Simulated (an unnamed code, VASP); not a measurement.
# Te2Mo in VASP and in the unnamed code

The input POSCAR:

```
Te2Mo
1.0
    3.5602328140      0.0000000000      0.0000000000
   -1.7801164070      3.0832520603      0.0000000000
    0.0000000000      0.0000000000     17.5240578200
Te Mo
2 1
Direct
    0.3394480945      0.6788961890      0.8959816814
    0.3394480945      0.6788961890      0.1002707814
    0.0000000000      0.0000000000      0.0000000000
```

The input INCAR.step1:

```
ALGO = Normal ; EDIFF = 1E-4
ENCUT = 520 ; GGA = PE
ISMEAR = 0 ; LASPH = T
LCHARG = F ; LREAL = F
LWAVE = T ; NBANDS = 20
NELM = 80 ; PREC = Accurate
SIGMA = 0.05
```

The input INCAR.step2:

```
ALGO = Normal ; EDIFF = 1E-6
ENCUT = 520 ; ISIF = 2
ISMEAR = 0 ; ISTART = 1
LASPH = T ; LCHARG = F
LMIXTAU = T ; LREAL = F
LWAVE = F ; METAGGA = R2SCAN
NBANDS = 20 ; NELM = 80
PREC = Accurate ; SIGMA = 0.05
```

Contents of KPOINTS:

```
k-points
0
Gamma
  12 12 2
```

Input for the unnamed code:

```yaml
crystal:
  lattice:
    - [3.560232814, 0.0, 0.0]
    - [-1.780116407, 3.0832520603, 0.0]
    - [0.0, 0.0, 17.52405782]
  atoms:
    - { symbol: Te, position: [0.3394480945, 0.678896189, 0.8959816814] }
    - { symbol: Te, position: [0.3394480945, 0.678896189, 0.1002707814] }
    - { symbol: Mo, position: [0.0, 0.0, 0.0] }
basis:
  ecutwfc: 500
kpoints:
  mp_grid: { grid: [12, 12, 2] }
hamiltonian:
  xc: r2scan
scf:
  occupations: { method: gaussian, width: 0.05 }
output:
  forces: true
  stress: true
  eigenvalues: true
```

Change from the starting cell: all Te atoms moved -0.050 Å, as atom 1 towards its neighbour atom 3 (Mo) at 2.726 Å.

Alike in both runs: task single point; functional r2SCAN; k mesh 12 × 12 × 2; occupations gaussian, width 0.05 eV; no spin polarisation.

```csv
,VASP,unnamed code
version,VASP 6.6.1,unnamed code
potentials or method,"VASP PAW PBE potentials, release 64 (Te, Mo_sv)","scalar-relativistic, plane waves, PAW"
plane-wave cutoff (eV),520,500
valence electrons in the cell,26,46
```

The unnamed code gave:

```
gap on the k mesh at the Fermi level (eV) : 1.13
least direct gap on the mesh (eV)         : 1.13
rms of the force components (eV/Å)        : 0.367
```

Question: Estimate VASP's values.

Answer: gap on the k mesh at the Fermi level (eV): 1.13; least direct gap on the mesh (eV): 1.13; rms of the force components (eV/Å): 0.368.

VASP's potentials were made for PBE, not for r2SCAN. Atom by atom the forces differ by 0.013 eV/Å (rms over components). The functional is the same, so the differences come from potentials, cutoffs and numerics. VASP's potentials hold 26 valence electrons a cell and the unnamed code's 46, so a difference there can come from the potentials and not from the codes.

Spin-orbit coupling is off throughout.

How long it took:

|  | VASP | unnamed code |
| --- | --- | --- |
| wall time | not given | 52 s |
| run on | 1 core | 1 thread |
| processor | Intel Xeon Platinum 8488C (Sapphire Rapids) | virtual AMD Turin (Zen 5) |
| launch command | `mpirun -np 1 vasp_std > vasp.out` | `dft run input.yaml --threads 1 --pin off --max-ram 2560MiB --backend cpu --events-out ev --progress --plain --runs-dir out` |

Each time is that of a single run on a shared host, so it is rough. A run may also have computed things that aren't shown. The unnamed code was a development build. These times show the scale of the cost.
